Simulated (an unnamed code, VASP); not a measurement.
# YAl3N4: VASP beside the unnamed code

```
Y Al N
1.0
     4.92317   -2.82489   -0.00806
    -3.30823   -0.05991   -5.03939
     3.41846    5.88590   -0.00405
Y Al N
2 6 8
Direct
  0.34560 0.04767 0.99906
  0.95433 0.52735 0.14022
  0.81093 0.97985 0.25656
  0.33572 0.00522 0.51106
  0.84378 0.00373 0.73474
  0.40428 0.48952 0.39674
  0.91914 0.49505 0.62366
  0.42177 0.52337 0.85759
  0.57681 0.58482 0.15264
  0.16832 0.62855 0.44734
  0.65625 0.61809 0.64561
  0.14389 0.61134 0.87225
  0.76266 0.08150 0.02019
  0.19205 0.08930 0.30563
  0.71442 0.11171 0.52543
  0.22206 0.14694 0.74728
```

Alike in both runs: functional PBE; k mesh 6 × 6 × 4; occupations gaussian, width 0.02 eV; no spin polarisation.

The unnamed code relaxed the structure, and its values are those at the end. VASP's run is a single point on that final structure, the one shown.

|  | VASP | unnamed code |
| --- | --- | --- |
| version | VASP 6.6.1 | unnamed code |
| potentials or method | VASP PAW PBE potentials, release 64 (Y_sv, Al, N) | scalar-relativistic, plane waves, PAW |
| plane-wave cutoff (eV) | 600 | 420 |
| valence electrons in the cell | 80 | 80 |

```csv
,VASP,unnamed code,unnamed code less VASP
gap on the k mesh at the Fermi level (eV),2.81,2.81,+0.002
least direct gap on the mesh (eV),2.94,2.94,+0.002
pressure (GPa),-0.3,0.0,+0.29
rms of the force components (eV/Å),0.003,0.000,-0.0030
```

Run times:

- unnamed code: 30 s of wall time on 8 threads of an Intel Xeon 6975P-C (Granite Rapids), started by `dft run input.yaml --threads 8 --pin off --max-ram 24576MiB --backend cpu --events-out ev --progress --plain --runs-dir out`.

Each run was timed once on a host shared with other jobs, which can slow it. The unnamed code's time covers its whole relaxation, of 6 steps. The unnamed code was a development build.
